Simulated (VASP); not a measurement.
Crystal: CsCl.

```
Cs Cl
1.0
     0.00000    3.90564    3.90564
     3.90564    0.00000    3.90564
     3.90564    3.90564    0.00000
Cs Cl
1 1
Cartesian
  0.0000 0.0000 0.0000
  1.9528 1.9528 1.9528
```

Base run:

```yaml
Program: VASP 6.6.1
Functional: PBEsol
Potentials_or_basis: VASP PAW PBE potentials, release 64 (Cs_sv, Cl)
Cutoff: 500 eV
k_mesh: 4 × 4 × 4
Occupations: gaussian, width 0.01 eV
Spin: no spin polarisation
```

Its results: band gap on the k mesh 4.40 eV (least direct gap 4.64 eV); pressure -0.5 GPa.

Question: After a change of settings the same cell gave: band gap on the k mesh 4.33 eV (least direct gap 4.56 eV); pressure 0.0 GPa. Which change was it?
A. functional from PBEsol to PBE
B. functional from PBEsol to HSE06; cutoff from 500 eV to 400 eV
C. functional from PBEsol to r2SCAN; cutoff from 500 eV to 550 eV

Answer: A.

PBE binds less tightly than PBEsol, so the same cell stands under more pressure.

Caveats: the structure was generated, so it needn't be the stable form of CsCl; spin-orbit coupling is left out, which moves the levels of the heavy elements; the PAW data sets were made with another functional, which shifts forces and pressure a little (at least some runs).

Wall-clock times with 2 atoms in the input: PBE single point, 29 s; PBEsol single point, 30 s; r2SCAN single point, 2.7 min; HSE06 single point, 15 min. They ran on one MPI rank of Intel Xeon 8259CL. Launch command: `mpirun -np 1 vasp_std > vasp.out`. The times give a sense of scale, and aren't a controlled comparison. The hosts were shared with other jobs.
